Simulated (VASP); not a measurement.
Write the native input for VASP 6.6.1 that does the following.

| Item | Value |
| --- | --- |
| Task | single point |
| Functional | PBEsol |
| Potentials or basis | VASP PAW PBE potentials, release 64 (Hg, Te) |
| Cutoff | 500 eV |
| k mesh | 5 × 5 × 2 |
| Occupations | fermi-dirac, width 0.02 eV |
| Spin | no spin polarisation |
| Dipole correction | no |
| Further INCAR settings | ALGO = Normal; EDIFF = 1e-06; NBANDS = 36 |

The structure of HgTe lies in POSCAR:

```
HgTe
1.0
    4.7856905429      0.0000000000      0.0000000000
   -2.3928452714      4.1445292030      0.0000000000
    0.0000000000      0.0000000000      9.8808710267
Hg Te
3 3
Direct
    0.6883190000      0.6883190000      0.0000000000
    0.3116810000      0.0000000000      0.6666666667
    0.0000000000      0.3116810000      0.3333333333
    0.5137170000      0.5137170000      0.5000000000
    0.4862830000      0.0000000000      0.1666666667
    0.0000000000      0.4862830000      0.8333333333
```

The input as run:

INCAR

```
PREC = Accurate
ENCUT = 500
EDIFF = 1E-6
ISMEAR = -1
SIGMA = 0.02
LREAL = F
LASPH = T
NELM = 120
ALGO = Normal
ISIF = 2
LWAVE = F
LCHARG = F
GGA = PS
NBANDS = 36
GGA_COMPAT = F
```

KPOINTS

```
regular mesh
0
Gamma
  5 5 2
```

Potentials or basis: VASP PAW PBE potentials, release 64 (Hg, Te).

The run is started by

```sh
$ cat potpaw_PBE.64/Hg/POTCAR potpaw_PBE.64/Te/POTCAR > POTCAR
$ mpirun -np 1 vasp_std > vasp.out
```

It gave:

```
Pressure               : -1.1 GPa
Largest force          : 0.046 eV/Å
Band gap on the k mesh : 0.70 eV (least direct gap 0.71 eV)
```

Caveat: the PAW data sets were made with another functional, which shifts forces and pressure a little; spin-orbit coupling is left out, which moves the levels of the heavy elements.

Run time: 100 s on 1 thread of Intel Xeon 8481C, on a shared host, peak memory 0.31 GiB.
